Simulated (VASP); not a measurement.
# Ir (Im-3m) in VASP: a series of runs

Runs on Ir. Level: LDA. Tasks: relaxation of cell and atoms, single point.

Program: VASP 6.6.1. These are calculated values, not measurements. Logs are shortened: lines on timing, memory, paths and dates and some standing lists are left out, and cuts for length are marked.

## Step 1: The cell of the first run

It takes space group Im-3m (No. 229, cubic). The conventional cell has a = 2.849 Å, b = 2.849 Å, c = 2.849 Å, α = 90.00°, β = 90.00°, γ = 90.00°. Ir (site symmetry m-3m) has 14 Ir at 2.47 to 2.85 Å within 3.3 Å.

This isn't the form of Ir at room conditions, which is fcc.

## Step 2: Relaxation of cell and atoms, LDA, target pressure 130 GPa, at which the enthalpy is minimised

INCAR

```
SYSTEM = Ir
PREC = Accurate
ENCUT = 500
EDIFF = 1E-7
ISMEAR = -1
SIGMA = 0.08
LREAL = .FALSE.
LASPH = .TRUE.
NELM = 120
ALGO = Normal
ISIF = 3
LWAVE = .FALSE.
LCHARG = .FALSE.
GGA = CA
IBRION = 2
NSW = 32
EDIFFG = -0.005
PSTRESS = 1300.0
GGA_COMPAT = .FALSE.
NELMIN = 4
```

KPOINTS

```
regular mesh
0
G
  19 19 19
  0 0 0
```

POSCAR

```
Ir
1.0
   -1.4246442410      1.4246442410      1.4246442410
    1.4246442410     -1.4246442410      1.4246442410
    1.4246442410      1.4246442410     -1.4246442410
Ir
1
Direct
    0.0000000000      0.0000000000      0.0000000000
```

Potentials or basis: VASP PAW LDA potentials, release 64 (Ir).

Run with:

```sh
cat potpaw_LDA.64/Ir/POTCAR > POTCAR
mpirun -np 1 vasp_std > vasp.out
```

OUTCAR:

```text
SYSTEM = Ir
   PREC = Accurate
   ENCUT = 500
   EDIFF = 1E-7
   ISMEAR = -1
   LREAL = .FALSE.
   LASPH = .TRUE.
   NELM = 120
   ISIF = 3
   GGA = CA
   IBRION = 2
   NSW = 32
   EDIFFG = -0.005
   PSTRESS = 1300.0
   NELMIN = 4

 ion  position               nearest neighbor table
   1  0.000  0.000  0.000-

  LATTYP: Found a body centered cubic cell.
 ALAT       =     2.8492884820

  Lattice vectors:

 A1 = (  -1.4246442410,   1.4246442410,   1.4246442410)
 A2 = (   1.4246442410,  -1.4246442410,   1.4246442410)
 A3 = (   1.4246442410,   1.4246442410,  -1.4246442410)

Analysis of symmetry for initial positions (statically):
=====================================================================
 Subroutine PRICEL returns:
 Original cell was already a primitive cell.

 Routine SETGRP: Setting up the symmetry group for a
 body centered cubic supercell.

 Subroutine GETGRP returns: Found 48 space group operations
 (whereof 48 operations were pure point group operations)
 out of a pool of 48 trial point group operations.

The static configuration has the point symmetry O_h .

Analysis of symmetry for dynamics (positions and initial velocities):
=====================================================================
 Subroutine PRICEL returns:
 Original cell was already a primitive cell.

 Routine SETGRP: Setting up the symmetry group for a
 body centered cubic supercell.

 Subroutine GETGRP returns: Found 48 space group operations
 (whereof 48 operations were pure point group operations)
 out of a pool of 48 trial point group operations.

The dynamic configuration has the point symmetry O_h .

 Subroutine INISYM returns: Found 48 space group operations
 (whereof 48 operations are pure point group operations),
 and found     1 'primitive' translations

----------------------------------------------------------------------------------------

                                     Primitive cell

  volume of cell :      11.5659

  direct lattice vectors                    reciprocal lattice vectors
    -1.424644241  1.424644241  1.424644241     0.000000000  0.350964813  0.350964813
     1.424644241 -1.424644241  1.424644241     0.350964813  0.000000000  0.350964813
     1.424644241  1.424644241 -1.424644241     0.350964813  0.350964813  0.000000000

  length of vectors
     2.467556208  2.467556208  2.467556208     0.496339199  0.496339199  0.496339199

  position of ions in fractional coordinates (direct lattice)
     0.000000000  0.000000000  0.000000000

  ion indices of the primitive-cell ions
   primitive index   ion index
                 1           1

----------------------------------------------------------------------------------------

 KPOINTS: regular mesh

Automatic generation of k-mesh.
 Grid dimensions read from file:
 generate k-points for:   19   19   19

 Generating k-lattice:

  Cartesian coordinates                     Fractional coordinates (reciprocal lattice)
     0.000000000  0.018471832  0.018471832     0.052631579  0.000000000  0.000000000
     0.018471832  0.000000000  0.018471832     0.000000000  0.052631579  0.000000000
     0.018471832  0.018471832  0.000000000     0.000000000  0.000000000  0.052631579

  Length of vectors
     0.026123116  0.026123116  0.026123116

  Shift w.r.t. Gamma in fractional coordinates (k-lattice)
     0.000000000  0.000000000  0.000000000

 Subroutine IBZKPT returns following result:
 ===========================================

 Found    220 irreducible k-points:

 Following reciprocal coordinates:
            Coordinates               Weight
  0.000000  0.000000  0.000000      1.000000
  0.052632  0.000000  0.000000     12.000000
  0.105263  0.000000  0.000000     12.000000
  0.157895  0.000000  0.000000     12.000000
  0.210526  0.000000  0.000000     12.000000
  0.263158  0.000000  0.000000     12.000000
[... 16 lines left out ...]
  0.263158  0.105263  0.000000     48.000000
  0.315789  0.105263  0.000000     48.000000
 [... further k-points ...]
   k-points           NKPTS =    220   k-points in BZ     NKDIM =    220   number of bands    NBANDS=      8
   number of dos      NEDOS =    301   number of ions     NIONS =      1
   total plane-waves  NPLWV =   5832
   dimension x,y,z NGX =    18 NGY =   18 NGZ =   18
   dimension x,y,z NGXF=    36 NGYF=   36 NGZF=   36
   ions per type =               1
   NGX,Y,Z   is equivalent  to a cutoff of  12.13, 12.13, 12.13 a.u.
   NGXF,Y,Z  is equivalent  to a cutoff of  24.25, 24.25, 24.25 a.u.
 SYSTEM =  Ir
   PREC   = accura    normal or accurate (medium, high low for compatibility)
   ISTART =      0    job   : 0-new  1-cont  2-samecut
   ICHARG =      2    charge: 1-file 2-atom 10-const
   ISPIN  =      1    spin polarized calculation?
   LNONCOLLINEAR =      F non collinear calculations
   LSORBIT =      F    spin-orbit coupling
   LASPH  =      T    aspherical Exc in radial PAW
   ENCUT  =  500.0 eV  36.75 Ry    6.06 a.u.   4.50  4.50  4.50*2*pi/ulx,y,z
   NELM   =    120;   NELMIN=  4; NELMDL= -5     # of ELM steps
   EDIFF  = 0.1E-06   stopping-criterion for ELM
   LREAL  =      F    real-space projection
   EDIFFG = -.5E-02   stopping-criterion for IOM
   NSW    =     32    number of steps for IOM
   IBRION =      2    ionic relax: 0-MD 1-quasi-New 2-CG
   NFREE  =      1    steps in history (QN), initial steepest desc. (CG)
   ISIF   =      3    stress and relaxation
   ISYM   =      2    0-nonsym 1-usesym 2-fastsym
   POTIM  = 0.5000    time-step for ionic-motion
   TEBEG  =    0.0;   TEEND  =   0.0 temperature during run
   PSTRESS= 1300.0 pullay stress
   NELECT =       9.0000    total number of electrons
   NUPDOWN=      -1.0000    fix difference up-down
   EMIN   =  10.00;   EMAX   =-10.00  energy-range for DOS
   EFERMI =   0.00;   METHOD = LEGACY
   ISMEAR =    -1;   SIGMA  =   0.08  broadening in eV -4-tet -1-fermi 0-gaus
   EFERMI_NEDOS =   21; number of points for ismear=-14 and -15
   IALGO  =     38    algorithm
   IMIX   =      4    mixing-type and parameters
     AMIX     =   0.40;   BMIX     =  1.00
     AMIX_MAG =   1.60;   BMIX_MAG =  1.00
  volume/ion in A,a.u.               =      11.57        78.05
  Fermi-wavevector in a.u.,A,eV,Ry     =   1.505784  2.845518 30.849638  2.267384
  Thomas-Fermi vector in A             =   2.616587
   LORBIT       =      0    0 simple, 1 ext, 2 COOP (PROOUT), +10 PAW based schemes
   GGA     = CA    functional components
   LHFCALC =     F    Hartree Fock is set to
   AEXX    =    0.0000 exact exchange contribution
   IVDW    =     0    specifies the selected vdW correction
   LEPSILON=     F    determine dielectric tensor
   LRPA    =     F    only Hartree local field effects (RPA)
 conjugate gradient relaxation of ions
 non-spin polarized calculation
  energy-cutoff  :      500.00
  volume of cell :       11.57
 maximum number of plane-waves:       321
 NGX is ok and might be reduce to    18

--------------------------------------- Ionic step        1  -------------------------------------------

 number of electron       8.9999999 magnetization

 Free energy of the ion-electron system (eV)
  ---------------------------------------------------
  ext. energy  EPLUGINS =         0.00000000
  ---------------------------------------------------
  free energy    TOTEN  =        -8.68901715 eV

  energy without entropy =       -8.65273820  energy(sigma->0) =       -8.67087767

------------------------ aborting loop because EDIFF is reached ----------------------------------------

  FORCE on cell =-STRESS in cart. coord.  units (eV):
  Direction    XX          YY          ZZ          XY          YZ          ZX
  --------------------------------------------------------------------------------------
  -------------------------------------------------------------------------------------
  Total        9.8341634      9.8341634      9.8341634      0.0000000     -0.0000000      0.0000000
  in kB     1362.2873711   1362.2873711   1362.2873711      0.0000000     -0.0000000      0.0000000
  external PRESSURE =      62.2873711 kB  Pullay stress =    1300.0000000 kB
[... 96 lines left out ...]
  enthalpy is  TOTEN    =         0.6940030497 eV   P V=        9.4495295616

--------------------------------------- Ionic step        4  -------------------------------------------

 number of electron       8.9999999 magnetization

 Free energy of the ion-electron system (eV)
  ---------------------------------------------------
  ext. energy  EPLUGINS =         0.00000000
  ---------------------------------------------------
  free energy    TOTEN  =        -8.75346418 eV

  energy without entropy =       -8.71681714  energy(sigma->0) =       -8.73514066

 E-fermi :  13.7446     XC(G=0): -15.2719

 val. band max:       13.7441176225   @ k =   0.3158   0.1053   0.0000
 cond. band min:      13.7509234807   @ k =   0.2632   0.2632   0.1579
 fundamental gap:      0.0068058582
 Fermi energy:        13.7446278950

 k-point     1 :       0.0000    0.0000    0.0000
  band No.  band energies     occupation
      1       0.7762      2.00000
      2       8.7224      2.00000
      3       8.7224      2.00000
      4       8.7224      2.00000
      5      12.8675      1.99997
      6      12.8675      1.99997
      7      30.5479      0.00000
      8      30.5479      0.00000
[... 243 lines left out ...]
 k-point    24 :       0.3158    0.1053    0.0000
  band No.  band energies     occupation
      1       4.3628      2.00000
      2       6.6395      2.00000
      3       9.7433      2.00000
      4      12.4544      2.00000
      5      13.7441      1.00319
      6      16.0917      0.00000
      7      27.2336      0.00000
      8      28.9634      0.00000

 [... further k-points ...]

------------------------ aborting loop because EDIFF is reached ----------------------------------------

  FORCE on cell =-STRESS in cart. coord.  units (eV):
  Direction    XX          YY          ZZ          XY          YZ          ZX
  --------------------------------------------------------------------------------------
  -------------------------------------------------------------------------------------
  Total        9.4473290      9.4473290      9.4473290      0.0000000      0.0000000     -0.0000000
  in kB     1299.9812027   1299.9812027   1299.9812027      0.0000000      0.0000000     -0.0000000
  external PRESSURE =      -0.0187973 kB  Pullay stress =    1300.0000000 kB
[... 16 lines left out ...]
  FREE ENERGIE OF THE ION-ELECTRON SYSTEM (eV)
  ---------------------------------------------------
  free  energy   TOTEN  =        -8.7534641810 eV

  energy  without entropy=       -8.7168171450  energy(sigma->0) =       -8.73514066

  enthalpy is  TOTEN    =         0.6940014553 eV   P V=        9.4474656363

 reached required accuracy - stopping structural energy minimisation
```

Run time: 30 s. Hardware: 1 thread of Intel Xeon 8481C, shared host; peak memory 0.14 GiB.

What came out:

- Free energy: -8.7535 eV
- Relaxed volume: 11.64 Å³/atom
- Relaxed cell: a = 2.473 Å, b = 2.473 Å, c = 2.473 Å, α = 109.47°, β = 109.47°, γ = 109.47°
- Space group after relaxing (to 0.1 Å): Im-3m (No. 229)
- Energy change on relaxing (the run minimises the enthalpy): -64.4 meV/atom
- Ionic steps: 4
- Pressure after relaxing: 130.0 GPa
- Band gap on the k mesh: zero (an odd number of electrons rules out a gap without spin polarisation)

Step by step:
```csv
step,energy change (eV),largest force (eV/Å),pressure (GPa),volume (Å³)
1,0.0000,0.0000,136.23,11.57
2,-0.5182,0.0000,82.56,12.34
3,-0.0665,0.0000,129.80,11.65
4,-0.0644,0.0000,130.00,11.64
```

Final structure:
```xyz
1
Lattice="-1.4278 1.4278 1.4278 1.4278 -1.4278 1.4278 1.4278 1.4278 -1.4278" Properties=species:S:1:pos:R:3 pbc="T T T"
Ir    0.0000    0.0000    0.0000
```

Caveat: the cell is relaxed towards a set pressure, so the run minimises the enthalpy, not the energy; spin-orbit coupling is left out, which moves the levels of the heavy elements.

## Step 3: Single point, LDA

INCAR

```
SYSTEM = Ir
ALGO = Normal ; EDIFF = 1E-6
ENCUT = 500 ; GGA = CA
GGA_COMPAT = .FALSE. ; ISIF = 2
ISMEAR = -1 ; LASPH = .TRUE.
LCHARG = .TRUE. ; LELF = .TRUE.
LREAL = .FALSE. ; LVHAR = .TRUE.
LWAVE = .FALSE. ; NBANDS = 10
NELM = 120 ; PREC = Accurate
SIGMA = 0.08
```

KPOINTS

```
k-points
0
G
  19 19 19
  0 0 0
```

POSCAR is that of step 2.

Potentials or basis: VASP PAW LDA potentials, release 64 (Ir).

Run with:

```sh
cat potpaw_LDA.64/Ir/POTCAR > POTCAR
mpirun -np 1 vasp_std > vasp.out
```

It took 14 s on 1 thread of Intel Xeon 8481C, shared host; peak memory 0.14 GiB.

The run converged. Its results:

* Free energy: -8.6890 eV
* Pressure: 136.2 GPa
* Band gap on the k mesh: zero (an odd number of electrons rules out a gap without spin polarisation)

Levels at points of the mesh, in eV from the Fermi level:
```csv
k point,band 1,band 2,band 3,band 4,band 5,band 6,band 7,band 8
"(0.00, 0.00, 0.00)",-13.04,-5.07,-5.07,-5.07,-0.89,-0.89,16.79,16.79
```

Caveat: the cell stands under pressure; spin-orbit coupling is left out, which moves the levels of the heavy elements.
